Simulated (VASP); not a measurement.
# SrTiO3 (Pm-3m) in VASP: single point with HSE06

Aim: the single point of SrTiO3 with HSE06.

Program: VASP 6.6.1. These are calculated values, not measurements. Logs are shortened: lines on timing, memory, paths and dates and some standing lists are left out, and cuts for length are marked.

## (1) The cell of the first run

The structure is cubic, space group Pm-3m (No. 221). The conventional cell has a = 3.891 Å, b = 3.891 Å, c = 3.891 Å, α = 90.00°, β = 90.00°, γ = 90.00°. Within 3.6 Å of Sr (site symmetry m-3m) lie 12 O at 2.75 Å and 8 Ti at 3.37 Å. Within 2.6 Å of O (site symmetry 4/mmm) lie 2 Ti at 1.95 Å. Within 2.6 Å of Ti (site symmetry m-3m) lie 6 O at 1.95 Å.

## (2) Single point, HSE06

The input, POSCAR:

```
SrTiO3
1.0
    3.8914158879      0.0000000000      0.0000000000
    0.0000000000      3.8914158879      0.0000000000
    0.0000000000      0.0000000000      3.8914158879
Sr O Ti
1 3 1
Direct
    0.0000000000      0.0000000000      0.0000000000
    0.5000000000      0.5000000000      0.0000000000
    0.0000000000      0.5000000000      0.5000000000
    0.5000000000      0.0000000000      0.5000000000
    0.5000000000      0.5000000000      0.5000000000
```

The input, INCAR.step1:

```
SYSTEM = SrTiO3
PREC = Accurate ; ENCUT = 520
EDIFF = 1E-5 ; ISMEAR = 0
SIGMA = 0.01 ; LREAL = .False.
LASPH = .True. ; NELM = 120
ALGO = Normal ; ISIF = 2
LWAVE = .True. ; GGA = PE
NBANDS = 28 ; GGA_COMPAT = .False.
```

The input, INCAR.step2:

```
SYSTEM = SrTiO3
PREC = Accurate ; ENCUT = 520
EDIFF = 1E-6 ; ISMEAR = 0
SIGMA = 0.01 ; LREAL = .False.
LASPH = .True. ; NELM = 120
ALGO = Normal ; ISIF = 2
LWAVE = .False. ; LCHARG = .True.
GGA = PE ; LHFCALC = .True.
HFSCREEN = 0.2079 ; PRECFOCK = Normal
LELF = .True. ; LVHAR = .True.
ISTART = 1 ; NBANDS = 28
GGA_COMPAT = .False.
```

The input, KPOINTS:

```
regular mesh
0
Gamma
  4 4 4
  0 0 0
```

Potentials or basis: VASP PAW PBE potentials, release 64 (Sr_sv, O, Ti_sv).

Launch:

```bash
$ cat potpaw_PBE.64/Sr_sv/POTCAR potpaw_PBE.64/O/POTCAR potpaw_PBE.64/Ti_sv/POTCAR > POTCAR
$ cp INCAR.step1 INCAR
$ mpirun -np 1 vasp_std > vasp.out
$ cp INCAR.step2 INCAR
$ mpirun -np 1 vasp_std > vasp.out
```

OUTCAR:

```text
SYSTEM = SrTiO3
   PREC = Accurate
   ENCUT = 520
   EDIFF = 1E-6
   ISMEAR = 0
   LREAL = .False.
   LASPH = .True.
   NELM = 120
   ISIF = 2
   GGA = PE
   LHFCALC = .True.
   HFSCREEN = 0.2079
   PRECFOCK = Normal
   ISTART = 1

 ion  position               nearest neighbor table
   1  0.000  0.000  0.000-   2 2.75   3 2.75   4 2.75   3 2.75   4 2.75   2 2.75   3 2.75   3 2.75
                             2 2.75   4 2.75   4 2.75   2 2.75   5 3.37   5 3.37   5 3.37   5 3.37
   2  0.500  0.500  0.000-   5 1.95   5 1.95   1 2.75   1 2.75   1 2.75   1 2.75
   3  0.000  0.500  0.500-   5 1.95   5 1.95   1 2.75   1 2.75   1 2.75   1 2.75
   4  0.500  0.000  0.500-   5 1.95   5 1.95   1 2.75   1 2.75   1 2.75   1 2.75
   5  0.500  0.500  0.500-   2 1.95   3 1.95   4 1.95   2 1.95   4 1.95   3 1.95   1 3.37   1 3.37
                             1 3.37   1 3.37   1 3.37   1 3.37   1 3.37   1 3.37

  LATTYP: Found a simple cubic cell.
 ALAT       =     3.8914158879

  Lattice vectors:

 A1 = (   3.8914158879,   0.0000000000,   0.0000000000)
 A2 = (   0.0000000000,   3.8914158879,   0.0000000000)
 A3 = (   0.0000000000,   0.0000000000,   3.8914158879)

Analysis of symmetry for initial positions (statically):
=====================================================================
 Subroutine PRICEL returns:
 Original cell was already a primitive cell.

 Routine SETGRP: Setting up the symmetry group for a
 simple cubic supercell.

 Subroutine GETGRP returns: Found 48 space group operations
 (whereof 48 operations were pure point group operations)
 out of a pool of 48 trial point group operations.

The static configuration has the point symmetry O_h .

Analysis of symmetry for dynamics (positions and initial velocities):
=====================================================================
 Subroutine PRICEL returns:
 Original cell was already a primitive cell.

 Routine SETGRP: Setting up the symmetry group for a
 simple cubic supercell.

 Subroutine GETGRP returns: Found 48 space group operations
 (whereof 48 operations were pure point group operations)
 out of a pool of 48 trial point group operations.

The dynamic configuration has the point symmetry O_h .

 Subroutine INISYM returns: Found 48 space group operations
 (whereof 48 operations are pure point group operations),
 and found     1 'primitive' translations

----------------------------------------------------------------------------------------

                                     Primitive cell

  volume of cell :      58.9282

  direct lattice vectors                    reciprocal lattice vectors
     3.891415888  0.000000000  0.000000000     0.256975874  0.000000000  0.000000000
     0.000000000  3.891415888  0.000000000     0.000000000  0.256975874  0.000000000
     0.000000000  0.000000000  3.891415888     0.000000000  0.000000000  0.256975874

  length of vectors
     3.891415888  3.891415888  3.891415888     0.256975874  0.256975874  0.256975874

  position of ions in fractional coordinates (direct lattice)
     0.000000000  0.000000000  0.000000000
     0.500000000  0.500000000  0.000000000
     0.000000000  0.500000000  0.500000000
     0.500000000  0.000000000  0.500000000
     0.500000000  0.500000000  0.500000000

  ion indices of the primitive-cell ions
   primitive index   ion index
                 1           1
                 2           2
                 3           3
                 4           4
                 5           5

----------------------------------------------------------------------------------------

 KPOINTS: regular mesh

Automatic generation of k-mesh.
 Grid dimensions read from file:
 generate k-points for:    4    4    4

 Generating k-lattice:

  Cartesian coordinates                     Fractional coordinates (reciprocal lattice)
     0.064243969  0.000000000  0.000000000     0.250000000  0.000000000  0.000000000
     0.000000000  0.064243969  0.000000000     0.000000000  0.250000000  0.000000000
     0.000000000  0.000000000  0.064243969     0.000000000  0.000000000  0.250000000

  Length of vectors
     0.064243969  0.064243969  0.064243969

  Shift w.r.t. Gamma in fractional coordinates (k-lattice)
     0.000000000  0.000000000  0.000000000

 Subroutine IBZKPT returns following result:
 ===========================================

 Found     10 irreducible k-points:

 Following reciprocal coordinates:
            Coordinates               Weight
  0.000000  0.000000  0.000000      1.000000
  0.250000  0.000000  0.000000      6.000000
  0.500000  0.000000  0.000000      3.000000
  0.250000  0.250000  0.000000     12.000000
  0.500000  0.250000  0.000000     12.000000
  0.500000  0.500000  0.000000      3.000000
  0.250000  0.250000  0.250000      8.000000
  0.500000  0.250000  0.250000     12.000000
  0.500000  0.500000  0.250000      6.000000
  0.500000  0.500000  0.500000      1.000000
   k-points           NKPTS =     10   k-points in BZ     NKDIM =     64   number of bands    NBANDS=     28
   number of dos      NEDOS =    301   number of ions     NIONS =      5
   total plane-waves  NPLWV =  27000
   dimension x,y,z NGX =    30 NGY =   30 NGZ =   30
   dimension x,y,z NGXF=    60 NGYF=   60 NGZF=   60
   ions per type =               1   3   1
   NGX,Y,Z   is equivalent  to a cutoff of  12.82, 12.82, 12.82 a.u.
   NGXF,Y,Z  is equivalent  to a cutoff of  25.63, 25.63, 25.63 a.u.
 SYSTEM =  SrTiO3
   PREC   = accura    normal or accurate (medium, high low for compatibility)
   ISTART =      1    job   : 0-new  1-cont  2-samecut
   ICHARG =      0    charge: 1-file 2-atom 10-const
   ISPIN  =      1    spin polarized calculation?
   LNONCOLLINEAR =      F non collinear calculations
   LSORBIT =      F    spin-orbit coupling
   LASPH  =      T    aspherical Exc in radial PAW
   ENCUT  =  520.0 eV  38.22 Ry    6.18 a.u.   7.24  7.24  7.24*2*pi/ulx,y,z
   NELM   =    120;   NELMIN=  2; NELMDL=  0     # of ELM steps
   EDIFF  = 0.1E-05   stopping-criterion for ELM
   LREAL  =      F    real-space projection
   EDIFFG = 0.1E-04   stopping-criterion for IOM
   NSW    =      0    number of steps for IOM
   IBRION =     -1    ionic relax: 0-MD 1-quasi-New 2-CG
   NFREE  =      0    steps in history (QN), initial steepest desc. (CG)
   ISIF   =      2    stress and relaxation
   ISYM   =      3    0-nonsym 1-usesym 2-fastsym
   POTIM  = 0.5000    time-step for ionic-motion
   TEBEG  =    0.0;   TEEND  =   0.0 temperature during run
   PSTRESS=    0.0 pullay stress
   NELECT =      40.0000    total number of electrons
   NUPDOWN=      -1.0000    fix difference up-down
   EMIN   =  10.00;   EMAX   =-10.00  energy-range for DOS
   EFERMI =   0.00;   METHOD = LEGACY
   ISMEAR =     0;   SIGMA  =   0.01  broadening in eV -4-tet -1-fermi 0-gaus
   EFERMI_NEDOS =   21; number of points for ismear=-14 and -15
   IALGO  =     38    algorithm
   IMIX   =      1    mixing-type and parameters
     AMIX     =   0.40;   BMIX     =  1.00
     AMIX_MAG =   1.60;   BMIX_MAG =  1.00
  volume/ion in A,a.u.               =      11.79        79.53
  Fermi-wavevector in a.u.,A,eV,Ry     =   1.438756  2.718855 28.164320  2.070019
  Thomas-Fermi vector in A             =   2.557688
   LORBIT       =      0    0 simple, 1 ext, 2 COOP (PROOUT), +10 PAW based schemes
   GGA     = PE    functional components
   LHFCALC =     T    Hartree Fock is set to
   PRECFOCK=normal    Normal, Fast or Accurate (Low or Medium for compatibility)
   ENCUT4O =  -1.0   cutoff for four orbital integrals eV
   NKREDX  =     1    reduce k-point grid by
   NKREDY  =     1    reduce k-point grid by
   NKREDZ  =     1    reduce k-point grid by
   AEXX    =    0.2500 exact exchange contribution
   HFSCREEN=    0.2079 screening length (either q_TF or 0.3 A-1)
   HFSCREENC=   0.2079 screening length for correlation (either q_TF or 0.3 A-1)
   ENCUTFOCK=  -1.0 apply spherical cutoff to Coloumb kernel
   IVDW    =     0    specifies the selected vdW correction
   LEPSILON=     F    determine dielectric tensor
   LRPA    =     F    only Hartree local field effects (RPA)
 non-spin polarized calculation
 Gauss-broadening in eV      SIGMA  =   0.01
  energy-cutoff  :      520.00
  volume of cell :       58.93
 maximum number of plane-waves:      1622
 NGX is ok and might be reduce to    30
  NGX = 24; NGY = 24; NGZ = 24

 number of electron      40.0000013 magnetization

 Free energy of the ion-electron system (eV)
  ---------------------------------------------------
  ext. energy  EPLUGINS =         0.00000000
  ---------------------------------------------------
  free energy    TOTEN  =       -48.61227688 eV

  energy without entropy =      -48.61227688  energy(sigma->0) =      -48.61227688

 E-fermi :   3.3640     XC(G=0):  -9.2970

 val. band max:        3.2302057582   @ k =   0.5000   0.5000   0.5000
 cond. band min:       6.5442391489   @ k =   0.0000   0.0000   0.0000
 fundamental gap:      3.3140333907
 Fermi energy:         3.3639985287

 k-point     1 :       0.0000    0.0000    0.0000
  band No.  band energies     occupation
      1     -57.5573      2.00000
      2     -32.1474      2.00000
      3     -32.1474      2.00000
      4     -32.1474      2.00000
      5     -31.4219      2.00000
      6     -15.9314      2.00000
[... 20 lines left out ...]
     27      10.2696      0.00000
     28      11.1666      0.00000

 k-point     2 :       0.2500    0.0000    0.0000
  band No.  band energies     occupation
      1     -57.5565      2.00000
      2     -32.1958      2.00000
      3     -32.1449      2.00000
      4     -32.1449      2.00000
      5     -31.3980      2.00000
      6     -15.9457      2.00000
[... 20 lines left out ...]
     27      11.2729      0.00000
     28      12.6135      0.00000

 k-point     3 :       0.5000    0.0000    0.0000
  band No.  band energies     occupation
      1     -57.5558      2.00000
      2     -32.2424      2.00000
      3     -32.1424      2.00000
      4     -32.1424      2.00000
      5     -31.3755      2.00000
      6     -16.0564      2.00000
[... 182 lines left out ...]
      3     -32.2174      2.00000
      4     -32.1761      2.00000
      5     -31.3619      2.00000
      6     -14.8615      2.00000
[... 20 lines left out ...]
     27      13.1280      0.00000
     28      13.9701      0.00000

 k-point    10 :       0.5000    0.5000    0.5000
  band No.  band energies     occupation
      1     -57.5527      2.00000
      2     -32.2145      2.00000
      3     -32.2145      2.00000
      4     -32.2145      2.00000
      5     -31.3513      2.00000
      6     -14.4522      2.00000
[... 20 lines left out ...]
     27      13.6167      0.00000
     28      13.6167      0.00000

------------------------ aborting loop because EDIFF is reached ----------------------------------------

  FORCE on cell =-STRESS in cart. coord.  units (eV):
  Direction    XX          YY          ZZ          XY          YZ          ZX
  --------------------------------------------------------------------------------------
  -------------------------------------------------------------------------------------
  Total        0.4242596      0.4242596      0.4242596     -0.0000000     -0.0000000     -0.0000000
  in kB       11.5350452     11.5350452     11.5350452     -0.0000000     -0.0000000     -0.0000000
  external PRESSURE =      11.5350452 kB  Pullay stress =       0.0000000 kB

 VOLUME and BASIS-vectors are now :
 -----------------------------------------------------------------------------
  energy-cutoff  :      520.00
  volume of cell :       58.93
      direct lattice vectors                 reciprocal lattice vectors
     3.891415888  0.000000000  0.000000000     0.256975874  0.000000000  0.000000000
     0.000000000  3.891415888  0.000000000     0.000000000  0.256975874  0.000000000
     0.000000000  0.000000000  3.891415888     0.000000000  0.000000000  0.256975874

 POSITION                                       TOTAL-FORCE (eV/Angst)
 -----------------------------------------------------------------------------------
      0.00000      0.00000      0.00000         0.000000      0.000000      0.000000
      1.94571      1.94571      0.00000         0.000000      0.000000      0.000000
      0.00000      1.94571      1.94571         0.000000      0.000000      0.000000
      1.94571      0.00000      1.94571         0.000000      0.000000      0.000000
      1.94571      1.94571      1.94571         0.000000      0.000000      0.000000
 -----------------------------------------------------------------------------------
    total drift:                               -0.000006     -0.000003      0.000002

  FREE ENERGIE OF THE ION-ELECTRON SYSTEM (eV)
  ---------------------------------------------------
  free  energy   TOTEN  =       -48.6122768846 eV

  energy  without entropy=      -48.6122768846  energy(sigma->0) =      -48.61227688
```

Wall time 87 min (1 thread of Intel Xeon 8259CL, shared host); peak memory 0.31 GiB.

Results:

| Quantity | Value |
| --- | --- |
| Free energy | -48.6123 eV |
| Pressure | 1.2 GPa |
| Band gap on the k mesh | 3.31 eV (least direct gap 3.69 eV) |

Levels at points of the mesh, in eV from the valence-band top:
```tsv
k point	band 16	band 17	band 18	band 19	band 20	band 21	band 22	band 23	band 24	band 25
(0.00, 0.00, 0.00)	-1.28	-1.28	-0.38	-0.38	-0.38	3.31	3.31	3.31	5.79	5.79
(0.50, 0.00, 0.00)	-2.54	-2.54	-2.12	-0.80	-0.80	3.51	5.47	5.47	5.81	8.26
(0.50, 0.50, 0.00)	-3.07	-1.96	-1.72	-1.72	-0.10	5.49	5.49	6.06	6.89	9.76
(0.50, 0.50, 0.50)	-4.08	-4.08	0.00	0.00	0.00	6.30	6.30	6.30	8.69	8.69
```

Caveat: the PAW data sets were made with another functional, which shifts forces and pressure a little. A k mesh can miss the band edges.
